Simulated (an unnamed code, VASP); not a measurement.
# One calculation of Sb2Se5, two programs

The input INCAR:

```
SYSTEM = Sb2Se5
ALGO = Normal
EDIFF = 1E-6
EDIFFG = -0.01
ENCUT = 600
GGA = PE
IBRION = 2
ISIF = 3
ISMEAR = 0
LASPH = .TRUE.
LCHARG = .FALSE.
LREAL = .FALSE.
LWAVE = .FALSE.
NELM = 100
NSW = 100
PREC = Accurate
SIGMA = 0.1
```

The input KPOINTS:

```
k-points
0
G
  8 8 8
  0 0 0
```

File POSCAR:

```
Sb2Se5
1.0
   -3.7310657199      3.7310657199      4.4076907085
    3.7310657199     -3.7310657199      4.4076907085
    3.7310657199      3.7310657199     -4.4076907085
Sb Se
2 5
Direct
    0.1814863600      0.1814863600      0.0000000000
    0.8185136400      0.8185136400      0.0000000000
    0.5000000000      0.5000000000      0.5000000000
    0.0000000000      0.0000000000      0.5000000000
    0.5000000000      0.0000000000      0.0000000000
    0.0000000000      0.5000000000      0.0000000000
    0.5000000000      0.5000000000      0.0000000000
```

Input for the unnamed code:

```yaml
crystal:
  lattice:
    - [-3.7310657199, 3.7310657199, 4.4076907085]
    - [3.7310657199, -3.7310657199, 4.4076907085]
    - [3.7310657199, 3.7310657199, -4.4076907085]
  atoms:
    - { symbol: Sb, position: [0.18148636, 0.18148636, 0.0] }
    - { symbol: Sb, position: [0.81851364, 0.81851364, 0.0] }
    - { symbol: Se, position: [0.5, 0.5, 0.5] }
    - { symbol: Se, position: [0.0, 0.0, 0.5] }
    - { symbol: Se, position: [0.5, 0.0, 0.0] }
    - { symbol: Se, position: [0.0, 0.5, 0.0] }
    - { symbol: Se, position: [0.5, 0.5, 0.0] }
basis:
  ecutwfc: 420
kpoints:
  mp_grid: { grid: [8, 8, 8] }
hamiltonian:
  xc: pbe
scf:
  occupations: { method: gaussian, width: 0.1 }
output:
  forces: true
  stress: true
  eigenvalues: true
  write_density: true
  write_potential: true
  elf: true
  volumetric_format: npy
relax:
  adjacent_minimum: "off"
  f_tol: 0.01
  max_steps: 80
  cell: { stress_tol: 0.05 }
```

Alike in both runs: task relaxation of cell and atoms; functional PBE; k mesh 8 × 8 × 8; occupations gaussian, width 0.1 eV; no spin polarisation.

|  | VASP | unnamed code |
| --- | --- | --- |
| version | VASP 6.6.1 | unnamed code |
| potentials or method | VASP PAW PBE potentials, release 64 (Sb, Se) | scalar-relativistic, plane waves, PAW |
| plane-wave cutoff (eV) | 600 | 420 |
| valence electrons in the cell | 40 | 110 |

The unnamed code gave:

```
gap on the k mesh at the Fermi level, each at its own relaxed structure (eV)  : none
relaxed volume (Å³/atom)                                                      : 34.94
relaxed length of the cell vector where the two differ most in proportion (Å) : 6.866
```

Question: What did VASP give for the same quantities?

Answer: gap on the k mesh at the Fermi level, each at its own relaxed structure (eV): none; relaxed volume (Å³/atom): 34.88; relaxed length of the cell vector where the two differ most in proportion (Å): 6.861.

A gap of «none» marks a metal or a gap that the smearing closes. VASP's potentials hold 40 valence electrons a cell and the unnamed code's 110, so a difference there can come from the potentials and not from the codes.

Neither program's run includes spin-orbit coupling.

Cost of the runs:

- unnamed code: 114 s of wall time on 1 thread of an Intel Xeon Platinum 8581C (Emerald Rapids), started by `dft run input.yaml --threads 1 --pin off --max-ram 2560MiB --backend cpu --events-out ev --progress --plain --runs-dir out`.

Each run was timed once on a shared host, so it is rough. The unnamed code's time covers its whole relaxation, of 4 steps. The unnamed code was a development build.
